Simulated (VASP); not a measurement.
# Mg in VASP: a series of runs

The runs below take Mg through relaxation of the atoms, with PBE.

All numbers are computed with VASP 6.6.1; they aren't measurements. Logs are shortened: lines on timing, memory, paths and dates and some standing lists are left out, and cuts for length are marked.

## Step 1: The cell of the first run

The cell holds a slab with vacuum, 17 atoms: a = 6.420 Å, b = 6.420 Å, c = 23.215 Å, α = 90.00°, β = 90.00°, γ = 120.00°.

## Step 2: Relaxation of the atoms, PBE

Input file INCAR:

```
SYSTEM = Mg
ALGO = Normal
DIPOL = 0.5 0.5 0.353
EDIFF = 1E-7
EDIFFG = -0.025
ENCUT = 520
GGA = PE
GGA_COMPAT = .False.
IBRION = 2
IDIPOL = 3
ISIF = 2
ISMEAR = 0
LASPH = .True.
LCHARG = .False.
LDIPOL = .True.
LREAL = .False.
LWAVE = .False.
NELM = 120
NELMDL = -8
NELMIN = 4
NSW = 36
PREC = Accurate
SIGMA = 0.1
```

Input file KPOINTS:

```
k-points
0
Gamma
  6 6 1
  0 0 0
```

Input file POSCAR:

```
Mg
1.0
    6.4201385733      0.0000000000      0.0000000000
   -3.2100692866      5.5600031003      0.0000000000
    0.0000000000      0.0000000000     23.2147784448
Mg
17
Selective dynamics
Direct
    0.3333333333      0.1666666667      0.1723040351  F F F
    0.3333333333      0.6666666667      0.1723040351  F F F
    0.8333333333      0.1666666667      0.1723040351  F F F
    0.8333333333      0.6666666667      0.1723040351  F F F
    0.1666666667      0.3333333333      0.2829644269  F F F
    0.1666666667      0.8333333333      0.2829644269  F F F
    0.6666666667      0.3333333333      0.2829644269  F F F
    0.6666666667      0.8333333333      0.2829644269  F F F
    0.3333333333      0.1666666667      0.3920793236  F F F
    0.3333333333      0.6666666667      0.3920793236  F F F
    0.8333333333      0.1666666667      0.3920793236  F F F
    0.8333333333      0.6666666667      0.3920793236  F F F
    0.1666666667      0.3333333333      0.5046258991  F F F
    0.1666666667      0.8333333333      0.5046258991  F F F
    0.6666666667      0.3333333333      0.5046258991  F F F
    0.6666666667      0.8333333333      0.5046258991  F F F
    0.5000000000      0.5000000000      0.5999818086  F F T
```

Potentials or basis: VASP PAW PBE potentials, release 64 (Mg).

The run is started by

```console
$ cat potpaw_PBE.64/Mg/POTCAR > POTCAR
$ mpirun -np 1 vasp_std > vasp.out
```

OUTCAR:

```text
SYSTEM = Mg
   EDIFF = 1E-7
   EDIFFG = -0.025
   ENCUT = 520
   GGA = PE
   IBRION = 2
   ISIF = 2
   ISMEAR = 0
   LASPH = .True.
   LREAL = .False.
   NELM = 120
   NELMDL = -8
   NELMIN = 4
   NSW = 36
   PREC = Accurate

 ion  position               nearest neighbor table
   1  0.333  0.167  0.172-   5 3.17   6 3.17   7 3.17   2 3.21   2 3.21   3 3.21   3 3.21   4 3.21
                             4 3.21
   2  0.333  0.667  0.172-   6 3.17   5 3.17   8 3.17   1 3.21   1 3.21   4 3.21   4 3.21   3 3.21
                             3 3.21
   3  0.833  0.167  0.172-   7 3.17   8 3.17   5 3.17   4 3.21   4 3.21   1 3.21   1 3.21   2 3.21
                             2 3.21
   4  0.833  0.667  0.172-   8 3.17   7 3.17   6 3.17   3 3.21   3 3.21   2 3.21   2 3.21   1 3.21
                             1 3.21
   5  0.167  0.333  0.283-   9 3.14  10 3.14  11 3.14   1 3.17   2 3.17   3 3.17   6 3.21   6 3.21
                             7 3.21   7 3.21   8 3.21   8 3.21
   6  0.167  0.833  0.283-  10 3.14   9 3.14  12 3.14   2 3.17   1 3.17   4 3.17   5 3.21   5 3.21
                             8 3.21   8 3.21   7 3.21   7 3.21
   7  0.667  0.333  0.283-  11 3.14  12 3.14   9 3.14   3 3.17   4 3.17   1 3.17   8 3.21   8 3.21
                             5 3.21   5 3.21   6 3.21   6 3.21
   8  0.667  0.833  0.283-  12 3.14  11 3.14  10 3.14   4 3.17   3 3.17   2 3.17   7 3.21   7 3.21
                             6 3.21   6 3.21   5 3.21   5 3.21
   9  0.333  0.167  0.392-   5 3.14   6 3.14   7 3.14  13 3.20  14 3.20  15 3.20  10 3.21  10 3.21
                            11 3.21  11 3.21  12 3.21  12 3.21
  10  0.333  0.667  0.392-   6 3.14   5 3.14   8 3.14  14 3.20  13 3.20  16 3.20   9 3.21   9 3.21
                            12 3.21  12 3.21  11 3.21  11 3.21
  11  0.833  0.167  0.392-   7 3.14   8 3.14   5 3.14  15 3.20  16 3.20  13 3.20  12 3.21  12 3.21
                             9 3.21   9 3.21  10 3.21  10 3.21
  12  0.833  0.667  0.392-   8 3.14   7 3.14   6 3.14  16 3.20  15 3.20  14 3.20  11 3.21  11 3.21
                            10 3.21  10 3.21   9 3.21   9 3.21
  13  0.167  0.333  0.505-  17 2.89   9 3.20  10 3.20  11 3.20  14 3.21  14 3.21  15 3.21  15 3.21
                            16 3.21  16 3.21
  14  0.167  0.833  0.505-  10 3.20   9 3.20  12 3.20  13 3.21  13 3.21  16 3.21  16 3.21  15 3.21
                            15 3.21
  15  0.667  0.333  0.505-  17 2.89  11 3.20  12 3.20   9 3.20  16 3.21  16 3.21  13 3.21  13 3.21
                            14 3.21  14 3.21
  16  0.667  0.833  0.505-  17 2.89  12 3.20  11 3.20  10 3.20  15 3.21  15 3.21  14 3.21  14 3.21
                            13 3.21  13 3.21
  17  0.500  0.500  0.600-  16 2.89  13 2.89  15 2.89

  LATTYP: Found a hexagonal cell.
 ALAT       =     6.4201385733
 C/A-ratio  =     3.6159310550

  Lattice vectors:

[... 202 lines left out ...]

 number of electron      34.0000000 magnetization

 Free energy of the ion-electron system (eV)
  ---------------------------------------------------
  ext. energy  EPLUGINS =         0.00000000
  ---------------------------------------------------
  free energy    TOTEN  =       -22.09286156 eV

  energy without entropy =      -22.02563815  energy(sigma->0) =      -22.05924986

------------------------ aborting loop because EDIFF is reached ----------------------------------------

  FORCE on cell =-STRESS in cart. coord.  units (eV):
  Direction    XX          YY          ZZ          XY          YZ          ZX
  --------------------------------------------------------------------------------------
  -------------------------------------------------------------------------------------
  Total       -2.6352747     -2.6352747      1.4060774     -0.0000000      0.0000000      0.0000000
  in kB       -5.0950975     -5.0950975      2.7185406     -0.0000000      0.0000000      0.0000000
  external PRESSURE =      -2.4905515 kB  Pullay stress =       0.0000000 kB
[... 91 lines left out ...]
 number of electron      34.0000000 magnetization

------------------------ aborting loop because EDIFF is reached ----------------------------------------

 vacuum level on the upper side and lower side of the slab       (xc-potential included)        -0.545         0.018

  FORCE on cell =-STRESS in cart. coord.  units (eV):
  Direction    XX          YY          ZZ          XY          YZ          ZX
  --------------------------------------------------------------------------------------
  -------------------------------------------------------------------------------------
  Total       -2.9881131     -2.9881131      1.0986169     -0.0000000      0.0000000     -0.0000000
  in kB       -5.7772828     -5.7772828      2.1240898     -0.0000000      0.0000000     -0.0000000
  external PRESSURE =      -3.1434920 kB  Pullay stress =       0.0000000 kB
[... 38 lines left out ...]
--------------------------------------- Ionic step        4  -------------------------------------------

 number of electron      34.0000000 magnetization

 dipolmoment           0.000000      0.000000     -0.083834 electrons x Angstroem

 Free energy of the ion-electron system (eV)
  ---------------------------------------------------
  ext. energy  EPLUGINS =         0.00000000
  ---------------------------------------------------
  free energy    TOTEN  =       -22.14851467 eV

  energy without entropy =      -22.07218214  energy(sigma->0) =      -22.11034841

 E-fermi :  -0.5471     XC(G=0):  -4.8814

 val. band max:       -0.5528089110   @ k =   0.1667  -0.0000   0.0000
 cond. band min:      -0.5457792962   @ k =   0.3333   0.1667   0.0000
 fundamental gap:      0.0070296148
 Fermi energy:        -0.5471310847

 k-point     1 :       0.0000    0.0000    0.0000
  band No.  band energies     occupation
      1      -7.1879      2.00000
      2      -6.4104      2.00000
      3      -5.2333      2.00000
      4      -3.7139      2.00000
      5      -2.5184      2.00000
      6      -2.4481      2.00000
[... 192 lines left out ...]
     25       1.3674      0.00000
     26       1.6044      0.00000

------------------------ aborting loop because EDIFF is reached ----------------------------------------

 vacuum level on the upper side and lower side of the slab       (xc-potential included)        -0.558        -0.030

  FORCE on cell =-STRESS in cart. coord.  units (eV):
  Direction    XX          YY          ZZ          XY          YZ          ZX
  --------------------------------------------------------------------------------------
  -------------------------------------------------------------------------------------
  Total       -3.4437102     -3.4437102      0.8200646     -0.0000000     -0.0000000      0.0000000
  in kB       -6.6581442     -6.6581442      1.5855307     -0.0000000     -0.0000000      0.0000000
  external PRESSURE =      -3.9102526 kB  Pullay stress =       0.0000000 kB
[... 32 lines left out ...]
  FREE ENERGIE OF THE ION-ELECTRON SYSTEM (eV)
  ---------------------------------------------------
  free  energy   TOTEN  =       -22.1485146679 eV

  energy  without entropy=      -22.0721821437  energy(sigma->0) =      -22.11034841

 reached required accuracy - stopping structural energy minimisation

 vacuum level on the upper side and lower side of the slab         2.381         2.917
```

OSZICAR:

```text
N       E                     dE             d eps       ncg     rms          rms(c)
DAV:   1     0.763446358896E+02    0.76345E+02   -0.86415E+03   364   0.859E+02
DAV:   2    -0.180008738200E+02   -0.94346E+02   -0.88409E+02   468   0.110E+02
DAV:   3    -0.231748070605E+02   -0.51739E+01   -0.49973E+01   478   0.252E+01
[... 63 lines left out ...]
DAV:  12    -0.221485085124E+02   -0.37506E-05   -0.61141E-07   376   0.212E-03    0.431E-04
DAV:  13    -0.221485106147E+02   -0.21023E-05   -0.17906E-07   334   0.967E-04    0.391E-04
DAV:  14    -0.221485136942E+02   -0.30795E-05   -0.44569E-07   334   0.115E-03    0.250E-04
DAV:  15    -0.221485145765E+02   -0.88224E-06   -0.13312E-07   348   0.763E-04    0.102E-04
DAV:  16    -0.221485146679E+02   -0.91461E-07   -0.18054E-08   274   0.462E-04
   4 F= -.22148515E+02 E0= -.22110348E+02  d E =-.556531E-01
```

CONTCAR:

```text
Mg
   1.00000000000000
     6.4201385733000000    0.0000000000000000    0.0000000000000000
    -3.2100692866000000    5.5600031003000003    0.0000000000000000
     0.0000000000000000    0.0000000000000000   23.2147784448000003
  Mg
    17
Selective dynamics
Direct
     0.3333333332999970    0.1666666667000030    0.1723040350999980   F   F   F
     0.3333333332999970    0.6666666667000030    0.1723040350999980   F   F   F
     0.8333333332999970    0.1666666667000030    0.1723040350999980   F   F   F
     0.8333333332999970    0.6666666667000030    0.1723040350999980   F   F   F
     0.1666666667000030    0.3333333332999970    0.2829644269000013   F   F   F
     0.1666666667000030    0.8333333332999970    0.2829644269000013   F   F   F
[... 8 lines left out ...]
     0.6666666667000030    0.3333333332999970    0.5046258990999988   F   F   F
     0.6666666667000030    0.8333333332999970    0.5046258990999988   F   F   F
     0.5000000000000000    0.5000000000000000    0.6104274712962541   F   F   T

  0.00000000E+00  0.00000000E+00  0.00000000E+00
  0.00000000E+00  0.00000000E+00  0.00000000E+00
  0.00000000E+00  0.00000000E+00  0.00000000E+00
  0.00000000E+00  0.00000000E+00  0.00000000E+00
  0.00000000E+00  0.00000000E+00  0.00000000E+00
  0.00000000E+00  0.00000000E+00  0.00000000E+00
[... 9 lines left out ...]
  0.00000000E+00  0.00000000E+00  0.00000000E+00
  0.00000000E+00  0.00000000E+00  0.00000000E+00
```

Wall time 18 min (1 thread of Intel Xeon 6975P-C (Granite Rapids), shared host); peak memory 0.9 GiB.

What came out:

```yaml
Free_energy: -22.1485 eV
Energy_gained_by_relaxing: 3.3 meV/atom
Ionic_steps: 4
Band_gap_on_the_k_mesh: zero (bands 17 and 18 overlap by 0.65 eV)
```

The path:
```tsv
step	energy change (eV)	largest force on free atoms (eV/Å)	pressure (GPa)
1	0.0000	0.5027	-0.25
2	-0.0114	0.4391	-0.27
3	-0.0369	0.2678	-0.31
4	-0.0557	0.0084	-0.39
```

Final structure:
```
Mg
1.0
     6.42014    0.00000    0.00000
    -3.21007    5.56000    0.00000
     0.00000    0.00000   23.21478
Mg
17
Direct
  0.33333 0.16667 0.17230
  0.33333 0.66667 0.17230
  0.83333 0.16667 0.17230
  0.83333 0.66667 0.17230
  0.16667 0.33333 0.28296
  0.16667 0.83333 0.28296
  0.66667 0.33333 0.28296
  0.66667 0.83333 0.28296
  0.33333 0.16667 0.39208
  0.33333 0.66667 0.39208
  0.83333 0.16667 0.39208
  0.83333 0.66667 0.39208
  0.16667 0.33333 0.50463
  0.16667 0.83333 0.50463
  0.66667 0.33333 0.50463
  0.66667 0.83333 0.50463
  0.50000 0.50000 0.61043
```

## Step 3: Relaxation of the atoms, PBE

Input file INCAR:

```
PREC = Accurate
ENCUT = 520
EDIFF = 1E-7
ISMEAR = 0
SIGMA = 0.1
LREAL = Auto
LASPH = T
NELM = 100
ALGO = Normal
ISIF = 2
LWAVE = F
LCHARG = F
LDIPOL = T
IDIPOL = 3
DIPOL = 0.5 0.5 0.353
GGA = PE
IBRION = 2
NSW = 36
EDIFFG = -0.025
```

Input file KPOINTS:

```
regular mesh
0
Gamma
  6 6 1
```

Changes to POSCAR since step 2:

```diff
@@ -25,2 +25,2 @@
     0.6666666667      0.8333333333      0.5046258991  F F F
-    0.5000000000      0.5000000000      0.5999818086  F F T
+    0.3333333333      0.6666666667      0.5999818086  F F T
```

Potentials or basis: VASP PAW PBE potentials, release 64 (Mg).

The run is started by

```console
$ cat potpaw_PBE.64/Mg/POTCAR > POTCAR
$ mpirun -np 1 vasp_std > vasp.out
```

Run time: 28 min. Hardware: 1 thread of AMD EPYC (Zen 3), shared host; peak memory 0.88 GiB.

It converged, with:

```yaml
Free_energy: -22.1448 eV
Energy_gained_by_relaxing: 2.9 meV/atom
Ionic_steps: 4
Band_gap_on_the_k_mesh: zero (bands 17 and 18 overlap by 0.61 eV)
```

The path:
```tsv
step	energy change (eV)	largest force on free atoms (eV/Å)	pressure (GPa)
1	0.0000	0.4704	-0.24
2	-0.0100	0.4106	-0.26
3	-0.0325	0.2552	-0.30
4	-0.0493	0.0100	-0.37
```

Final structure:
```cif
data_structure
_symmetry_space_group_name_H-M 'P 1'
_symmetry_Int_Tables_number 1
_cell_length_a 6.4201
_cell_length_b 6.4201
_cell_length_c 23.2148
_cell_angle_alpha 90.000
_cell_angle_beta 90.000
_cell_angle_gamma 120.000
_cell_volume 828.67
loop_
_atom_site_label
_atom_site_type_symbol
_atom_site_fract_x
_atom_site_fract_y
_atom_site_fract_z
_atom_site_occupancy
Mg1 Mg 0.33333 0.16667 0.17230 1
Mg2 Mg 0.33333 0.66667 0.17230 1
Mg3 Mg 0.83333 0.16667 0.17230 1
Mg4 Mg 0.83333 0.66667 0.17230 1
Mg5 Mg 0.16667 0.33333 0.28296 1
Mg6 Mg 0.16667 0.83333 0.28296 1
Mg7 Mg 0.66667 0.33333 0.28296 1
Mg8 Mg 0.66667 0.83333 0.28296 1
Mg9 Mg 0.33333 0.16667 0.39208 1
Mg10 Mg 0.33333 0.66667 0.39208 1
Mg11 Mg 0.83333 0.16667 0.39208 1
Mg12 Mg 0.83333 0.66667 0.39208 1
Mg13 Mg 0.16667 0.33333 0.50463 1
Mg14 Mg 0.16667 0.83333 0.50463 1
Mg15 Mg 0.66667 0.33333 0.50463 1
Mg16 Mg 0.66667 0.83333 0.50463 1
Mg17 Mg 0.33333 0.66667 0.60976 1
```

Levels at points of the mesh, in eV from the Fermi level:
| k point | band 12 | band 13 | band 14 | band 15 | band 16 | band 17 | band 18 | band 19 | band 20 | band 21 |
| --- | --- | --- | --- | --- | --- | --- | --- | --- | --- | --- |
| (0.00, 0.00, 0.00) | -1.18 | -1.18 | -1.17 | -1.12 | -1.09 | -1.09 | -0.25 | -0.04 | -0.04 | 0.17 |
| (0.50, 0.00, 0.00) | -1.65 | -1.12 | -1.11 | -0.71 | -0.09 | 0.36 | 0.46 | 0.59 | 1.43 | 1.49 |
